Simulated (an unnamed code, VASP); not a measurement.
## Te in VASP and in the unnamed code

```xyz
3
Lattice="5.6602 0.0000 0.0000 -2.8301 4.9018 0.0000 0.0000 0.0000 3.3281" Properties=species:S:1:pos:R:3 pbc="T T T"
Te    0.0000    0.0000    0.0000
Te    0.0000    3.2679    1.6640
Te    2.8301    1.6339    1.6640
```

Alike in both runs: task single point; functional revPBE; k mesh 8 × 8 × 11; occupations fermi-dirac, width 0.1 eV; no spin polarisation.

|  | VASP | unnamed code |
| --- | --- | --- |
| version | VASP 6.6.1 | unnamed code |
| potentials or method | VASP PAW PBE potentials, release 64 (Te) | plane waves (420 eV) with PAW, scalar-relativistic |
| plane-wave cutoff (eV) | 500 | 420 |
| valence electrons in the cell | 18 | 48 |

|  | VASP | unnamed code | unnamed code less VASP |
| --- | --- | --- | --- |
| pressure (GPa) | -1.9 | -1.9 | +0.09 |
| traceless stress, the component that is largest in VASP (GPa) | -1.24 | -1.23 | +0.003 |

VASP's potentials were made for PBE, not for revPBE. VASP's potentials hold 18 valence electrons a cell and the unnamed code's 48, so a difference there can come from the potentials and not from the codes.

Spin-orbit coupling is off throughout.

How long it took:

- unnamed code: 4.1 s of wall time on 2 threads of an Intel Xeon Platinum 8488C (Sapphire Rapids).

Each time is that of a single run on a shared host, so it is rough. A time includes anything else that the run computed. The unnamed code was a development build.
